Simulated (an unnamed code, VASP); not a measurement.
**GaSb in VASP and in the unnamed code**

The input INCAR:

```
  PREC = Accurate
  ENCUT = 520
  EDIFF = 1E-7
  ISMEAR = 0
  SIGMA = 0.15
  LREAL = F
  LASPH = T
  NELM = 60
  ALGO = Normal
  ISIF = 2
  LWAVE = F
  LCHARG = F
  GGA = PE
  NBANDS = 16
```

Contents of KPOINTS:

```
Automatic mesh
0
Gamma
  16 16 16
```

POSCAR

```
GaSb
1.0
   -1.6620120351      2.8931670592      2.4505063734
    1.6620120351     -2.8931670592      2.4505063734
    1.6620120351      2.8931670592     -2.4505063734
Ga Sb
1 1
Direct
    0.0000000000      0.0000000000      0.0000000000
    0.5000000000      0.5000000000      0.0000000000
```

Input for the unnamed code:

```yaml
crystal:
  lattice:
    - [-1.6620120351, 2.8931670592, 2.4505063734]
    - [1.6620120351, -2.8931670592, 2.4505063734]
    - [1.6620120351, 2.8931670592, -2.4505063734]
  atoms:
    - { symbol: Ga, position: [0.0, 0.0, 0.0] }
    - { symbol: Sb, position: [0.5, 0.5, 0.0] }
basis:
  ecutwfc: 420
kpoints:
  mp_grid: { grid: [16, 16, 16] }
hamiltonian:
  xc: pbe
  pseudopotentials: { kind: paw, paw: { folder: soft_1 } }
scf:
  occupations: { method: gaussian, width: 0.15 }
output:
  forces: true
  stress: true
  eigenvalues: true
```

Change from the starting cell: strain +e along x and -e along y -0.0400, strain +e along z and -e/2 along x and y -0.1500.

Alike in both runs: task single point; functional PBE; k mesh 16 × 16 × 16; occupations gaussian, width 0.15 eV; no spin polarisation.

|  | VASP | unnamed code |
| --- | --- | --- |
| version | VASP 6.6.1 | unnamed code |
| potentials or method | VASP PAW PBE potentials, release 64 (Ga_d, Sb) | scalar-relativistic, plane waves, PAW |
| plane-wave cutoff (eV) | 520 | 420 |
| valence electrons in the cell | 18 | 28 |

|  | VASP | unnamed code | unnamed code less VASP |
| --- | --- | --- | --- |
| gap on the k mesh at the Fermi level (eV) | none | none | - |
| pressure (GPa) | 9.7 | 9.6 | -0.04 |
| traceless stress, the component that is largest in VASP (GPa) | 28.60 | 28.45 | -0.153 |

A gap of «none» marks a metal or a gap that the smearing closes. VASP's potentials hold 18 valence electrons a cell and the unnamed code's 28, so a difference there can come from the potentials and not from the codes.

Spin-orbit coupling is off throughout.

Time and hardware:

|  | VASP | unnamed code |
| --- | --- | --- |
| wall time | not given | 11 s |
| run on | 1 core | 2 threads |
| processor | AMD EPYC 9R45 (Zen 5) | Intel Xeon Platinum 8488C (Sapphire Rapids) |
| launch command | `mpirun -np 1 vasp_std > vasp.out` | `dft run input.yaml --threads 2 --pin off --max-ram 4096MiB --backend cpu --events-out ev --progress --plain --runs-dir out` |

Each run was timed once on a shared host, so it is rough. A time includes anything else that the run computed. The unnamed code was a development build.
